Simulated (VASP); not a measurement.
# C in VASP: single point with LDA

Aim: the single point of C with LDA.

Everything below comes from runs of VASP 6.6.1. Logs are shortened: lines on timing, memory, paths and dates and some standing lists are left out, and cuts for length are marked.

## (1) The cell of the first run

The cell holds a slab with vacuum, 8 atoms: a = 4.889 Å, b = 4.889 Å, c = 21.300 Å, α = 90.00°, β = 90.00°, γ = 120.00°.

## (2) Single point, LDA

INCAR reads:

```
PREC = Accurate
ENCUT = 520
EDIFF = 1E-6
ISMEAR = 0
SIGMA = 0.04
LREAL = F
LASPH = T
NELM = 120
ALGO = Normal
ISIF = 2
LWAVE = F
LCHARG = F
LDIPOL = T
IDIPOL = 3
DIPOL = 0.5 0.5 0.709
NBANDS = 26
GGA_COMPAT = F
NELMDL = -8
```

KPOINTS reads:

```
regular mesh
0
Gamma
  9 9 1
```

POSCAR reads:

```
C
1.0
    4.8889137392      0.0000000000      0.0000000000
   -2.4444568696      4.2339234951      0.0000000000
    0.0000000000      0.0000000000     21.2998223032
C
8
Direct
    0.4999691636      0.6665913203      0.7088489872
    0.4999554900      0.1666975031      0.7088489872
    1.0000000000      0.6666666667      0.7087158040
    1.0000753463      0.1667111766      0.7088489872
    0.6665913203      0.4999691636      0.7088489872
    0.6666666667      1.0000000000      0.7087158040
    0.1666975031      0.4999554900      0.7088489872
    0.1667111766      1.0000753463      0.7088489872
```

Potentials or basis: VASP PAW LDA potentials, release 64 (C).

Launch:

```
$ cat potpaw_LDA.64/C/POTCAR > POTCAR
$ mpirun -np 1 vasp_std > vasp.out
```

OUTCAR:

```text
PREC = Accurate
   ENCUT = 520
   EDIFF = 1E-6
   ISMEAR = 0
   LREAL = F
   LASPH = T
   NELM = 120
   ISIF = 2
   NELMDL = -8

 ion  position               nearest neighbor table
   1  0.500  0.667  0.709-   5 1.41   7 1.41   6 1.41
   2  0.500  0.167  0.709-   8 1.41   5 1.41   6 1.41
   3  0.000  0.667  0.709-   8 1.41   5 1.41   7 1.41
   4  0.000  0.167  0.709-   7 1.41   8 1.41   6 1.41
   5  0.667  0.500  0.709-   1 1.41   2 1.41   3 1.41
   6  0.667  0.000  0.709-   4 1.41   1 1.41   2 1.41
   7  0.167  0.500  0.709-   4 1.41   1 1.41   3 1.41
   8  0.167  0.000  0.709-   2 1.41   4 1.41   3 1.41

  LATTYP: Found a hexagonal cell.
 ALAT       =     4.8889137392
 C/A-ratio  =     4.3567596893

  Lattice vectors:

 A1 = (   4.8889137392,   0.0000000000,   0.0000000000)
 A2 = (  -2.4444568696,   4.2339234951,   0.0000000000)
 A3 = (   0.0000000000,   0.0000000000,  21.2998223032)

Analysis of symmetry for initial positions (statically):
=====================================================================
 Subroutine PRICEL returns:
 Original cell was already a primitive cell.

 Routine SETGRP: Setting up the symmetry group for a
 hexagonal supercell.

 Subroutine GETGRP returns: Found  6 space group operations
 (whereof  2 operations were pure point group operations)
 out of a pool of 24 trial point group operations.

The static configuration has the point symmetry C_1h.
 The point group associated with its full space group is C_3v.

Analysis of symmetry for dynamics (positions and initial velocities):
=====================================================================
 Subroutine PRICEL returns:
 Original cell was already a primitive cell.

 Routine SETGRP: Setting up the symmetry group for a
 hexagonal supercell.

 Subroutine GETGRP returns: Found  6 space group operations
 (whereof  2 operations were pure point group operations)
 out of a pool of 24 trial point group operations.

The dynamic configuration has the point symmetry C_1h.
 The point group associated with its full space group is C_3v.

 Subroutine INISYM returns: Found  6 space group operations
 (whereof  2 operations are pure point group operations),
 and found     1 'primitive' translations

----------------------------------------------------------------------------------------

                                     Primitive cell

  volume of cell :     440.8911

  direct lattice vectors                    reciprocal lattice vectors
     4.888913739  0.000000000  0.000000000     0.204544415  0.118093773  0.000000000
    -2.444456870  4.233923495  0.000000000     0.000000000  0.236187546  0.000000000
     0.000000000  0.000000000 21.299822303     0.000000000  0.000000000  0.046948748

  length of vectors
     4.888913739  4.888913739 21.299822303     0.236187546  0.236187546  0.046948748

  position of ions in fractional coordinates (direct lattice)
     0.499969164  0.666591320  0.708848987
     0.499955490  0.166697503  0.708848987
     0.000000000  0.666666667  0.708715804
     0.000075346  0.166711177  0.708848987
     0.666591320  0.499969164  0.708848987
     0.666666667  0.000000000  0.708715804
     0.166697503  0.499955490  0.708848987
     0.166711177  0.000075346  0.708848987

  ion indices of the primitive-cell ions
   primitive index   ion index
                 1           1
                 2           2
                 3           3
                 4           4
                 5           5
                 6           6
                 7           7
                 8           8

----------------------------------------------------------------------------------------

 KPOINTS: regular mesh

Automatic generation of k-mesh.
 Grid dimensions read from file:
 generate k-points for:    9    9    1

 Generating k-lattice:

  Cartesian coordinates                     Fractional coordinates (reciprocal lattice)
     0.022727157  0.013121530  0.000000000     0.111111111  0.000000000  0.000000000
     0.000000000  0.026243061  0.000000000     0.000000000  0.111111111  0.000000000
     0.000000000  0.000000000  0.046948748     0.000000000  0.000000000  1.000000000

  Length of vectors
     0.026243061  0.026243061  0.046948748

  Shift w.r.t. Gamma in fractional coordinates (k-lattice)
     0.000000000  0.000000000  0.000000000

 Subroutine IBZKPT returns following result:
 ===========================================

 Found     12 irreducible k-points:

 Following reciprocal coordinates:
            Coordinates               Weight
  0.000000  0.000000  0.000000      1.000000
  0.111111 -0.000000  0.000000      6.000000
  0.222222 -0.000000  0.000000      6.000000
  0.333333 -0.000000  0.000000      6.000000
  0.444444 -0.000000  0.000000      6.000000
  0.111111  0.111111  0.000000      6.000000
  0.222222  0.111111  0.000000     12.000000
  0.333333  0.111111  0.000000     12.000000
  0.444444  0.111111  0.000000      6.000000
  0.222222  0.222222  0.000000      6.000000
  0.333333  0.222222  0.000000     12.000000
  0.333333  0.333333  0.000000      2.000000
   k-points           NKPTS =     12   k-points in BZ     NKDIM =     12   number of bands    NBANDS=     26
   number of dos      NEDOS =    301   number of ions     NIONS =      8
   total plane-waves  NPLWV = 207360
   dimension x,y,z NGX =    36 NGY =   36 NGZ =  160
   dimension x,y,z NGXF=    72 NGYF=   72 NGZF=  320
   ions per type =               8
   NGX,Y,Z   is equivalent  to a cutoff of  12.24, 12.24, 12.49 a.u.
   NGXF,Y,Z  is equivalent  to a cutoff of  24.48, 24.48, 24.98 a.u.
 SYSTEM =  unknown system
   PREC   = accura    normal or accurate (medium, high low for compatibility)
   ISTART =      0    job   : 0-new  1-cont  2-samecut
   ICHARG =      2    charge: 1-file 2-atom 10-const
   ISPIN  =      1    spin polarized calculation?
   LNONCOLLINEAR =      F non collinear calculations
   LSORBIT =      F    spin-orbit coupling
   LASPH  =      T    aspherical Exc in radial PAW
   ENCUT  =  520.0 eV  38.22 Ry    6.18 a.u.   9.09  9.09 39.60*2*pi/ulx,y,z
   NELM   =    120;   NELMIN=  2; NELMDL= -8     # of ELM steps
   EDIFF  = 0.1E-05   stopping-criterion for ELM
   LREAL  =      F    real-space projection
   EDIFFG = 0.1E-04   stopping-criterion for IOM
   NSW    =      0    number of steps for IOM
   IBRION =     -1    ionic relax: 0-MD 1-quasi-New 2-CG
   NFREE  =      0    steps in history (QN), initial steepest desc. (CG)
   ISIF   =      2    stress and relaxation
   ISYM   =      2    0-nonsym 1-usesym 2-fastsym
   POTIM  = 0.5000    time-step for ionic-motion
   TEBEG  =    0.0;   TEEND  =   0.0 temperature during run
   PSTRESS=    0.0 pullay stress
   NELECT =      32.0000    total number of electrons
   NUPDOWN=      -1.0000    fix difference up-down
   EMIN   =  10.00;   EMAX   =-10.00  energy-range for DOS
   EFERMI =   0.00;   METHOD = LEGACY
   ISMEAR =     0;   SIGMA  =   0.04  broadening in eV -4-tet -1-fermi 0-gaus
   EFERMI_NEDOS =   21; number of points for ismear=-14 and -15
   IALGO  =     38    algorithm
   IMIX   =      4    mixing-type and parameters
     AMIX     =   0.40;   BMIX     =  1.00
     AMIX_MAG =   1.60;   BMIX_MAG =  1.00
  volume/ion in A,a.u.               =      55.11       371.91
  Fermi-wavevector in a.u.,A,eV,Ry     =   0.682885  1.290466  6.344835  0.466332
  Thomas-Fermi vector in A             =   1.762089
   LORBIT       =      0    0 simple, 1 ext, 2 COOP (PROOUT), +10 PAW based schemes
   GGA     = CA    functional components
   LHFCALC =     F    Hartree Fock is set to
   AEXX    =    0.0000 exact exchange contribution
   IVDW    =     0    specifies the selected vdW correction
   LEPSILON=     F    determine dielectric tensor
   LRPA    =     F    only Hartree local field effects (RPA)
 non-spin polarized calculation
 Gauss-broadening in eV      SIGMA  =   0.04
  energy-cutoff  :      520.00
  volume of cell :      440.89
 maximum number of plane-waves:     11901
   NGX = 19   NGY = 19   NGZ = 79

 dipolmoment           0.000000      0.000000      0.000000 electrons x Angstroem

 number of electron      31.9999991 magnetization

 dipolmoment           0.000000      0.000000     -0.000009 electrons x Angstroem

 Free energy of the ion-electron system (eV)
  ---------------------------------------------------
  ext. energy  EPLUGINS =         0.00000000
  ---------------------------------------------------
  free energy    TOTEN  =       -80.69724405 eV

  energy without entropy =      -80.69612960  energy(sigma->0) =      -80.69668683

 E-fermi :  -3.0198     XC(G=0):  -2.0982

 val. band max:       -3.0198021316   @ k =   0.3333   0.3333   0.0000
 cond. band min:      -3.0198021265   @ k =   0.3333   0.3333   0.0000
 fundamental gap:      0.0000000050
 Fermi energy:        -3.0198021291

 k-point     1 :       0.0000    0.0000    0.0000
  band No.  band energies     occupation
      1     -22.5286      2.00000
      2     -17.1419      2.00000
      3     -17.1419      2.00000
      4     -17.1348      2.00000
      5     -16.3394      2.00000
      6     -16.3350      2.00000
[... 18 lines left out ...]
     25       4.1583      0.00000
     26       4.6801      0.00000

 k-point     2 :       0.1111   -0.0000    0.0000
  band No.  band energies     occupation
      1     -22.4550      2.00000
      2     -17.9770      2.00000
      3     -17.4127      2.00000
      4     -17.4097      2.00000
      5     -15.9435      2.00000
      6     -15.9423      2.00000
[... 18 lines left out ...]
     25       4.2598      0.00000
     26       4.8118      0.00000

 k-point     3 :       0.2222   -0.0000    0.0000
  band No.  band energies     occupation
      1     -22.2345      2.00000
      2     -19.0014      2.00000
      3     -17.7797      2.00000
      4     -17.7776      2.00000
      5     -15.2171      2.00000
      6     -15.2167      2.00000
[... 18 lines left out ...]
     25       4.5640      0.00000
     26       4.7796      0.00000

 k-point     4 :       0.3333   -0.0000    0.0000
  band No.  band energies     occupation
      1     -21.8682      2.00000
      2     -19.9184      2.00000
      3     -18.0451      2.00000
      4     -18.0434      2.00000
      5     -14.3860      2.00000
      6     -14.3853      2.00000
[... 18 lines left out ...]
     25       3.8882      0.00000
     26       4.9898      0.00000

 k-point     5 :       0.4444   -0.0000    0.0000
  band No.  band energies     occupation
      1     -21.3579      2.00000
      2     -20.7065      2.00000
      3     -18.1811      2.00000
      4     -18.1795      2.00000
      5     -13.6079      2.00000
      6     -13.6069      2.00000
[... 18 lines left out ...]
     25       3.9774      0.00000
     26       4.1110      0.00000

 k-point     6 :       0.1111    0.1111    0.0000
  band No.  band energies     occupation
      1     -22.3079      2.00000
      2     -18.4509      2.00000
      3     -18.4469      2.00000
      4     -16.9545      2.00000
      5     -16.1428      2.00000
      6     -14.6952      2.00000
[... 79 lines left out ...]
 k-point     9 :       0.4444    0.1111    0.0000
  band No.  band energies     occupation
      1     -20.9974      2.00000
      2     -20.9934      2.00000
      3     -19.0754      2.00000
      4     -17.2511      2.00000
      5     -14.2054      2.00000
      6     -12.8545      2.00000
[... 18 lines left out ...]
     25       4.2612      0.00000
     26       4.2637      0.00000

 k-point    10 :       0.2222    0.2222    0.0000
  band No.  band energies     occupation
      1     -21.6492      2.00000
      2     -19.7086      2.00000
      3     -19.7046      2.00000
      4     -16.4004      2.00000
      5     -15.6103      2.00000
      6     -12.5178      2.00000
[... 18 lines left out ...]
     25       4.1952      0.00000
     26       4.1957      0.00000

 k-point    11 :       0.3333    0.2222    0.0000
  band No.  band energies     occupation
      1     -21.1404      2.00000
      2     -20.4912      2.00000
      3     -19.8492      2.00000
      4     -16.2820      2.00000
      5     -15.0473      2.00000
      6     -13.2906      2.00000
[... 18 lines left out ...]
     25       4.1236      0.00000
     26       4.2847      0.00000

 k-point    12 :       0.3333    0.3333    0.0000
  band No.  band energies     occupation
      1     -20.5672      2.00000
      2     -20.5613      2.00000
      3     -20.5613      2.00000
      4     -15.4808      2.00000
      5     -15.4808      2.00000
      6     -13.8017      2.00000
[... 18 lines left out ...]
     25       4.0032      0.00000
     26       4.0032      0.00000

------------------------ aborting loop because EDIFF is reached ----------------------------------------

 vacuum level on the upper side and lower side of the slab       (xc-potential included)        -0.174        -0.173

  FORCE on cell =-STRESS in cart. coord.  units (eV):
  Direction    XX          YY          ZZ          XY          YZ          ZX
  --------------------------------------------------------------------------------------
  -------------------------------------------------------------------------------------
  Total        0.6081171      0.6081171     -0.0546018      0.0000000      0.0000000     -0.0000000
  in kB        2.2098685      2.2098685     -0.1984202      0.0000000      0.0000000     -0.0000000
  external PRESSURE =       1.4071056 kB  Pullay stress =       0.0000000 kB

 VOLUME and BASIS-vectors are now :
 -----------------------------------------------------------------------------
  energy-cutoff  :      520.00
  volume of cell :      440.89
      direct lattice vectors                 reciprocal lattice vectors
     4.888913739  0.000000000  0.000000000     0.204544415  0.118093773  0.000000000
    -2.444456870  4.233923495  0.000000000     0.000000000  0.236187546  0.000000000
     0.000000000  0.000000000 21.299822303     0.000000000  0.000000000  0.046948748

 POSITION                                       TOTAL-FORCE (eV/Angst)
 -----------------------------------------------------------------------------------
      0.81485      2.82230     15.09836        -0.003052      0.026764     -0.012714
      2.03675      0.70578     15.09836         0.024704     -0.010739     -0.012714
     -1.62964      2.82262     15.09552        -0.000000     -0.000000      0.038141
     -0.40715      0.70584     15.09836        -0.021652     -0.016025     -0.012714
      2.03675      2.11683     15.09836         0.024704      0.010739     -0.012714
      3.25928      0.00000     15.09552        -0.000000     -0.000000      0.038141
     -0.40715      2.11677     15.09836        -0.021652      0.016025     -0.012714
      0.81485      0.00032     15.09836        -0.003052     -0.026764     -0.012714
 -----------------------------------------------------------------------------------
    total drift:                                0.000000      0.000000     -0.000345

  FREE ENERGIE OF THE ION-ELECTRON SYSTEM (eV)
  ---------------------------------------------------
  free  energy   TOTEN  =       -80.6972440524 eV

  energy  without entropy=      -80.6961296038  energy(sigma->0) =      -80.69668683

 vacuum level on the upper side and lower side of the slab         1.297         1.296
```

Wall time 3 min (1 thread of Intel Xeon (Emerald Rapids), shared host); peak memory 0.39 GiB.

What came out:

```yaml
Free_energy: -80.6972 eV
Largest_force: 0.038 eV/Å
Band_gap_on_the_k_mesh: zero (filled and empty bands touch)
```

Forces in eV/Å, atoms in the order of the input:
```
C   -0.003  0.027 -0.013
C    0.025 -0.011 -0.013
C    0.000  0.000  0.038
C   -0.022 -0.016 -0.013
C    0.025  0.011 -0.013
C    0.000  0.000  0.038
C   -0.022  0.016 -0.013
C   -0.003 -0.027 -0.013
```
